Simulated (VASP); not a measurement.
# ZrZn (Pm-3m) in VASP: notebook

ZrZn is run at these levels: LDA; tasks: single point.

Program: VASP 6.6.1. These are calculated values, not measurements. Logs are shortened: lines on timing, memory, paths and dates and some standing lists are left out, and cuts for length are marked.

## 1. The cell of the first run

Symmetry: Pm-3m, No. 221, cubic system. Conventional cell: a = 3.336 Å, b = 3.336 Å, c = 3.336 Å, α = 90.00°, β = 90.00°, γ = 90.00°. Zr (site symmetry m-3m) has 8 Zn at 2.89 Å and 6 Zr at 3.34 Å within 3.8 Å. Zn (site symmetry m-3m) has 8 Zr at 2.89 Å and 6 Zn at 3.34 Å within 3.8 Å.

## 2. Single point, LDA

The input, INCAR:

```
ALGO     = Normal         # electronic algorithm
EDIFF    = 1E-6           # SCF threshold, eV
ENCUT    = 500            # plane-wave cutoff, eV
GGA_COMPAT= F            
ISIF     = 2              # what is computed and relaxed
ISMEAR   = 0              # smearing method
LASPH    = T              # aspherical terms in the spheres
LCHARG   = F              # write CHGCAR
LREAL    = F              # projectors in reciprocal space
LWAVE    = F              # write WAVECAR
NBANDS   = 19             # bands
NELM     = 120            # most SCF steps
PREC     = Accurate       # precision mode
SIGMA    = 0.15           # smearing width, eV
```

The input, KPOINTS:

```
k-points
0
Gamma
  14 14 14
```

The input, POSCAR:

```
ZrZn
1.0
    3.3360000000      0.0000000000      0.0000000000
    0.0000000000      3.3360000000      0.0000000000
    0.0000000000      0.0000000000      3.3360000000
Zr Zn
1 1
Direct
    0.5000000000      0.5000000000      0.5000000000
    0.0000000000      0.0000000000      0.0000000000
```

Potentials or basis: VASP PAW LDA potentials, release 64 (Zr_sv, Zn).

Command:

```
> cat potpaw_LDA.64/Zr_sv/POTCAR potpaw_LDA.64/Zn/POTCAR > POTCAR
> mpirun -np 1 vasp_std > vasp.out
```

OUTCAR:

```text
EDIFF = 1E-6
   ENCUT = 500
   ISIF = 2
   ISMEAR = 0
   LASPH = T
   LREAL = F
   NELM = 120
   PREC = Accurate

 ion  position               nearest neighbor table
   1  0.500  0.500  0.500-   2 2.89   2 2.89   2 2.89   2 2.89   2 2.89   2 2.89   2 2.89   2 2.89

   2  0.000  0.000  0.000-   1 2.89   1 2.89   1 2.89   1 2.89   1 2.89   1 2.89   1 2.89   1 2.89

  LATTYP: Found a simple cubic cell.
 ALAT       =     3.3360000000

  Lattice vectors:

 A1 = (   3.3360000000,   0.0000000000,   0.0000000000)
 A2 = (   0.0000000000,   3.3360000000,   0.0000000000)
 A3 = (   0.0000000000,   0.0000000000,   3.3360000000)

Analysis of symmetry for initial positions (statically):
=====================================================================
 Subroutine PRICEL returns:
 Original cell was already a primitive cell.

 Routine SETGRP: Setting up the symmetry group for a
 simple cubic supercell.

 Subroutine GETGRP returns: Found 48 space group operations
 (whereof 48 operations were pure point group operations)
 out of a pool of 48 trial point group operations.

The static configuration has the point symmetry O_h .

Analysis of symmetry for dynamics (positions and initial velocities):
=====================================================================
 Subroutine PRICEL returns:
 Original cell was already a primitive cell.

 Routine SETGRP: Setting up the symmetry group for a
 simple cubic supercell.

 Subroutine GETGRP returns: Found 48 space group operations
 (whereof 48 operations were pure point group operations)
 out of a pool of 48 trial point group operations.

The dynamic configuration has the point symmetry O_h .

 Subroutine INISYM returns: Found 48 space group operations
 (whereof 48 operations are pure point group operations),
 and found     1 'primitive' translations

----------------------------------------------------------------------------------------

                                     Primitive cell

  volume of cell :      37.1260

  direct lattice vectors                    reciprocal lattice vectors
     3.336000000  0.000000000  0.000000000     0.299760192  0.000000000  0.000000000
     0.000000000  3.336000000  0.000000000     0.000000000  0.299760192  0.000000000
     0.000000000  0.000000000  3.336000000     0.000000000  0.000000000  0.299760192

  length of vectors
     3.336000000  3.336000000  3.336000000     0.299760192  0.299760192  0.299760192

  position of ions in fractional coordinates (direct lattice)
     0.500000000  0.500000000  0.500000000
     0.000000000  0.000000000  0.000000000

  ion indices of the primitive-cell ions
   primitive index   ion index
                 1           1
                 2           2

----------------------------------------------------------------------------------------

 KPOINTS: k-points

Automatic generation of k-mesh.
 Grid dimensions read from file:
 generate k-points for:   14   14   14

 Generating k-lattice:

  Cartesian coordinates                     Fractional coordinates (reciprocal lattice)
     0.021411442  0.000000000  0.000000000     0.071428571  0.000000000  0.000000000
     0.000000000  0.021411442  0.000000000     0.000000000  0.071428571  0.000000000
     0.000000000  0.000000000  0.021411442     0.000000000  0.000000000  0.071428571

  Length of vectors
     0.021411442  0.021411442  0.021411442

  Shift w.r.t. Gamma in fractional coordinates (k-lattice)
     0.000000000  0.000000000  0.000000000

 Subroutine IBZKPT returns following result:
 ===========================================

 Found    120 irreducible k-points:

 Following reciprocal coordinates:
            Coordinates               Weight
  0.000000  0.000000  0.000000      1.000000
  0.071429  0.000000  0.000000      6.000000
  0.142857  0.000000  0.000000      6.000000
  0.214286  0.000000  0.000000      6.000000
  0.285714  0.000000  0.000000      6.000000
  0.357143  0.000000  0.000000      6.000000
[... 16 lines left out ...]
  0.285714  0.214286  0.000000     24.000000
  0.357143  0.214286  0.000000     24.000000
 [... further k-points ...]
   k-points           NKPTS =    120   k-points in BZ     NKDIM =    120   number of bands    NBANDS=     19
   number of dos      NEDOS =    301   number of ions     NIONS =      2
   total plane-waves  NPLWV =  13824
   dimension x,y,z NGX =    24 NGY =   24 NGZ =   24
   dimension x,y,z NGXF=    48 NGYF=   48 NGZF=   48
   ions per type =               1   1
   NGX,Y,Z   is equivalent  to a cutoff of  11.96, 11.96, 11.96 a.u.
   NGXF,Y,Z  is equivalent  to a cutoff of  23.92, 23.92, 23.92 a.u.
 SYSTEM =  unknown system
   PREC   = accura    normal or accurate (medium, high low for compatibility)
   ISTART =      0    job   : 0-new  1-cont  2-samecut
   ICHARG =      2    charge: 1-file 2-atom 10-const
   ISPIN  =      1    spin polarized calculation?
   LNONCOLLINEAR =      F non collinear calculations
   LSORBIT =      F    spin-orbit coupling
   LASPH  =      T    aspherical Exc in radial PAW
   ENCUT  =  500.0 eV  36.75 Ry    6.06 a.u.   6.08  6.08  6.08*2*pi/ulx,y,z
   NELM   =    120;   NELMIN=  2; NELMDL= -5     # of ELM steps
   EDIFF  = 0.1E-05   stopping-criterion for ELM
   LREAL  =      F    real-space projection
   EDIFFG = 0.1E-04   stopping-criterion for IOM
   NSW    =      0    number of steps for IOM
   IBRION =     -1    ionic relax: 0-MD 1-quasi-New 2-CG
   NFREE  =      0    steps in history (QN), initial steepest desc. (CG)
   ISIF   =      2    stress and relaxation
   ISYM   =      2    0-nonsym 1-usesym 2-fastsym
   POTIM  = 0.5000    time-step for ionic-motion
   TEBEG  =    0.0;   TEEND  =   0.0 temperature during run
   PSTRESS=    0.0 pullay stress
   NELECT =      24.0000    total number of electrons
   NUPDOWN=      -1.0000    fix difference up-down
   EMIN   =  10.00;   EMAX   =-10.00  energy-range for DOS
   EFERMI =   0.00;   METHOD = LEGACY
   ISMEAR =     0;   SIGMA  =   0.15  broadening in eV -4-tet -1-fermi 0-gaus
   EFERMI_NEDOS =   21; number of points for ismear=-14 and -15
   IALGO  =     38    algorithm
   IMIX   =      4    mixing-type and parameters
     AMIX     =   0.40;   BMIX     =  1.00
     AMIX_MAG =   1.60;   BMIX_MAG =  1.00
  volume/ion in A,a.u.               =      18.56       125.27
  Fermi-wavevector in a.u.,A,eV,Ry     =   1.415530  2.674965 27.262352  2.003726
  Thomas-Fermi vector in A             =   2.536959
   LORBIT       =      0    0 simple, 1 ext, 2 COOP (PROOUT), +10 PAW based schemes
   GGA     = CA    functional components
   LHFCALC =     F    Hartree Fock is set to
   AEXX    =    0.0000 exact exchange contribution
   IVDW    =     0    specifies the selected vdW correction
   LEPSILON=     F    determine dielectric tensor
   LRPA    =     F    only Hartree local field effects (RPA)
 non-spin polarized calculation
 Gauss-broadening in eV      SIGMA  =   0.15
  energy-cutoff  :      500.00
  volume of cell :       37.13
 maximum number of plane-waves:       968
   NGX = 13   NGY = 13   NGZ = 13

 number of electron      23.9999970 magnetization

 Free energy of the ion-electron system (eV)
  ---------------------------------------------------
  ext. energy  EPLUGINS =         0.00000000
  ---------------------------------------------------
  free energy    TOTEN  =       -11.73658222 eV

  energy without entropy =      -11.73097891  energy(sigma->0) =      -11.73378057

 E-fermi :   6.6029     XC(G=0): -11.7206

 val. band max:        6.6010825263   @ k =   0.5000   0.2143   0.0714
 cond. band min:       6.6248352384   @ k =   0.5000   0.2143   0.0714
 fundamental gap:      0.0237527122
 Fermi energy:         6.6028724237

 k-point     1 :       0.0000    0.0000    0.0000
  band No.  band energies     occupation
      1     -42.0505      2.00000
      2     -20.0550      2.00000
      3     -20.0550      2.00000
      4     -20.0550      2.00000
      5      -1.2712      2.00000
      6      -0.7926      2.00000
[... 11 lines left out ...]
     18      12.0278      0.00000
     19      17.6819      0.00000

 k-point     2 :       0.0714    0.0000    0.0000
  band No.  band energies     occupation
      1     -42.0490      2.00000
      2     -20.0749      2.00000
      3     -20.0533      2.00000
      4     -20.0533      2.00000
      5      -1.1845      2.00000
      6      -0.7861      2.00000
[... 11 lines left out ...]
     18      12.4098      0.00000
     19      17.9848      0.00000

 k-point     3 :       0.1429    0.0000    0.0000
  band No.  band energies     occupation
      1     -42.0447      2.00000
      2     -20.1304      2.00000
      3     -20.0488      2.00000
      4     -20.0488      2.00000
      5      -0.9346      2.00000
      6      -0.7681      2.00000
[... 11 lines left out ...]
     18      13.2160      0.00000
     19      18.4290      0.00000

 k-point     4 :       0.2143    0.0000    0.0000
  band No.  band energies     occupation
      1     -42.0385      2.00000
      2     -20.2095      2.00000
      3     -20.0421      2.00000
      4     -20.0421      2.00000
      5      -0.7419      2.00000
      6      -0.7054      2.00000
[... 11 lines left out ...]
     18      14.1663      0.00000
     19      17.4539      0.00000

 k-point     5 :       0.2857    0.0000    0.0000
  band No.  band energies     occupation
      1     -42.0317      2.00000
      2     -20.2961      2.00000
      3     -20.0347      2.00000
      4     -20.0347      2.00000
      5      -0.7127      2.00000
      6      -0.6320      2.00000
[... 11 lines left out ...]
     18      15.1856      0.00000
     19      16.6280      0.00000

 k-point     6 :       0.3571    0.0000    0.0000
  band No.  band energies     occupation
      1     -42.0255      2.00000
      2     -20.3728      2.00000
      3     -20.0281      2.00000
      4     -20.0281      2.00000
      5      -0.6862      2.00000
      6      -0.5759      2.00000
[... 11 lines left out ...]
     18      16.2556      0.00000
     19      16.2556      0.00000

 k-point     7 :       0.4286    0.0000    0.0000
  band No.  band energies     occupation
      1     -42.0212      2.00000
      2     -20.4254      2.00000
      3     -20.0234      2.00000
      4     -20.0234      2.00000
      5      -0.6678      2.00000
      6      -0.5388      2.00000
[... 11 lines left out ...]
     18      17.3736      0.00000
     19      17.3755      0.00000

 k-point     8 :       0.5000    0.0000    0.0000
  band No.  band energies     occupation
      1     -42.0196      2.00000
      2     -20.4440      2.00000
      3     -20.0218      2.00000
      4     -20.0218      2.00000
      5      -0.6612      2.00000
      6      -0.5258      2.00000
[... 256 lines left out ...]
 k-point    20 :       0.4286    0.1429    0.0000
  band No.  band energies     occupation
      1     -42.0156      2.00000
      2     -20.4144      2.00000
      3     -20.0937      2.00000
      4     -20.0168      2.00000
      5      -0.6557      2.00000
      6      -0.5861      2.00000
[... 11 lines left out ...]
     18      16.2466      0.00000
     19      17.3735      0.00000

 k-point    21 :       0.5000    0.1429    0.0000
  band No.  band energies     occupation
      1     -42.0141      2.00000
      2     -20.4327      2.00000
      3     -20.0918      2.00000
      4     -20.0151      2.00000
      5      -0.6506      2.00000
      6      -0.5871      2.00000
[... 11 lines left out ...]
     18      16.6021      0.00000
     19      16.6824      0.00000

 k-point    22 :       0.2143    0.2143    0.0000
  band No.  band energies     occupation
      1     -42.0268      2.00000
      2     -20.1996      2.00000
      3     -20.1852      2.00000
      4     -20.0289      2.00000
      5      -0.7007      2.00000
      6      -0.6045      2.00000
[... 11 lines left out ...]
     18      15.4607      0.00000
     19      17.3902      0.00000

 k-point    23 :       0.2857    0.2143    0.0000
  band No.  band energies     occupation
      1     -42.0200      2.00000
      2     -20.2772      2.00000
      3     -20.1820      2.00000
      4     -20.0212      2.00000
      5      -0.6856      2.00000
      6      -0.6229      2.00000
[... 11 lines left out ...]
     18      16.0771      0.00000
     19      16.9238      0.00000

 k-point    24 :       0.3571    0.2143    0.0000
  band No.  band energies     occupation
      1     -42.0139      2.00000
      2     -20.3516      2.00000
      3     -20.1735      2.00000
      4     -20.0144      2.00000
      5      -0.6731      2.00000
      6      -0.6373      2.00000
[... 11 lines left out ...]
     18      16.4056      0.00000
     19      16.6109      0.00000

 [... further k-points ...]
[... 5 lines left out ...]
  --------------------------------------------------------------------------------------
  -------------------------------------------------------------------------------------
  Total       -1.6853430     -1.6853430     -1.6853430      0.0000000      0.0000000      0.0000000
  in kB      -72.7312008    -72.7312008    -72.7312008      0.0000000      0.0000000      0.0000000
  external PRESSURE =     -72.7312008 kB  Pullay stress =       0.0000000 kB

 VOLUME and BASIS-vectors are now :
 -----------------------------------------------------------------------------
  energy-cutoff  :      500.00
  volume of cell :       37.13
      direct lattice vectors                 reciprocal lattice vectors
     3.336000000  0.000000000  0.000000000     0.299760192  0.000000000  0.000000000
     0.000000000  3.336000000  0.000000000     0.000000000  0.299760192  0.000000000
     0.000000000  0.000000000  3.336000000     0.000000000  0.000000000  0.299760192

 POSITION                                       TOTAL-FORCE (eV/Angst)
 -----------------------------------------------------------------------------------
      1.66800      1.66800      1.66800         0.000000      0.000000      0.000000
      0.00000      0.00000      0.00000         0.000000      0.000000      0.000000
 -----------------------------------------------------------------------------------
    total drift:                                0.000000      0.000000     -0.000000

  FREE ENERGIE OF THE ION-ELECTRON SYSTEM (eV)
  ---------------------------------------------------
  free  energy   TOTEN  =       -11.7365822248 eV

  energy  without entropy=      -11.7309789077  energy(sigma->0) =      -11.73378057
```

It took 38 s on 1 thread of Intel Xeon (Emerald Rapids), shared host; peak memory 0.19 GiB.

Results:

```
Free energy            : -11.7366 eV
Pressure               : -7.3 GPa
Band gap on the k mesh : zero (bands 12 and 13 overlap by 0.39 eV)
```

Caveat: the cell stands under tension.

[end of part 1 of 2]

The gap in the log of VASP goes by the Fermi energy; the results here count the filled bands.